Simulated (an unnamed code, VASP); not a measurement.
**N: VASP beside the unnamed code**

INCAR

```
ALGO = Normal ; EDIFF = 1E-6
ENCUT = 520 ; GGA = PS
ISIF = 2 ; ISMEAR = 0
ISPIN = 2 ; LASPH = T
LCHARG = F ; LORBIT = 11
LREAL = F ; LWAVE = F
MAGMOM = 3.24 3.24 3.24 3.24 ; NBANDS = 22
NELM = 150 ; PREC = Accurate
SIGMA = 0.05
```

The input KPOINTS:

```
k-points
0
Gamma
  4 4 4
```

Contents of POSCAR:

```
N
1.0
    5.8493571874      0.0000000000      0.0438701789
    0.0000000000      5.8493571874      0.0000000000
    0.0438701789      0.0000000000      5.8493571874
N
4
Direct
    0.0000638858      0.0000638858      0.0000638858
    0.4999361142      0.9999361142      0.5000638858
    0.5000638858      0.4999361142      0.9999361142
    0.9999361142      0.5000638858      0.4999361142
```

Input for the unnamed code:

```yaml
crystal:
  lattice:
    - [5.8493571874, 0.0, 0.0438701789]
    - [0.0, 5.8493571874, 0.0]
    - [0.0438701789, 0.0, 5.8493571874]
  atoms:
    - { symbol: "N", position: [6.38858e-05, 6.38858e-05, 6.38858e-05], spin: 3.24 }
    - { symbol: "N", position: [0.4999361142, 0.9999361142, 0.5000638858], spin: 3.24 }
    - { symbol: "N", position: [0.5000638858, 0.4999361142, 0.9999361142], spin: 3.24 }
    - { symbol: "N", position: [0.9999361142, 0.5000638858, 0.4999361142], spin: 3.24 }
basis:
  ecutwfc: 420
kpoints:
  mp_grid: { grid: [4, 4, 4] }
hamiltonian:
  xc: pbesol
scf:
  occupations: { method: gaussian, width: 0.05 }
output:
  forces: true
  stress: true
  eigenvalues: true
  populations: true
magnetization:
  spin_polarized: true
```

Change from the starting cell: strain +0.0150 x Voigt [0, 0, 0, 0, 1, 0], atoms carried along.

Alike in both runs: task single point; functional PBEsol; k mesh 4 × 4 × 4; occupations gaussian, width 0.05 eV; collinear spin.

|  | VASP | unnamed code |
| --- | --- | --- |
| version | VASP 6.6.1 | unnamed code |
| potentials or method | VASP PAW PBE potentials, release 64 (N) | scalar-relativistic, plane waves, PAW |
| plane-wave cutoff (eV) | 520 | 420 |
| valence electrons in the cell | 20 | 20 |

|  | VASP | unnamed code | unnamed code less VASP |
| --- | --- | --- | --- |
| gap on the k mesh at the Fermi level (eV) | 3.33 | 3.33 | -0.001 |
| least direct gap on the mesh (eV) | 3.39 | 3.39 | -0.001 |
| pressure (GPa) | 0.0 | 0.0 | +0.05 |
| net moment per atom (μB) | 3.00 | 3.00 | 0.000 |
| size of the moment on the site where the two differ most (μB) | 1.94 | 2.94 | +1.000 |

VASP's potentials were made for PBE, not for PBEsol. Site moments also hang on the region over which each program counts them.

Cost of the runs:

- unnamed code: 20 s of wall time on 1 thread of an Arm Neoverse V2, started by `dft run input.yaml --threads 1 --pin off --max-ram 2560MiB --backend cpu --events-out ev --progress --plain --runs-dir out`.

Each time is that of a single run on a host shared with other jobs, which can slow it. A run may also have computed things that aren't shown. The unnamed code was a development build. These times show the scale of the cost.
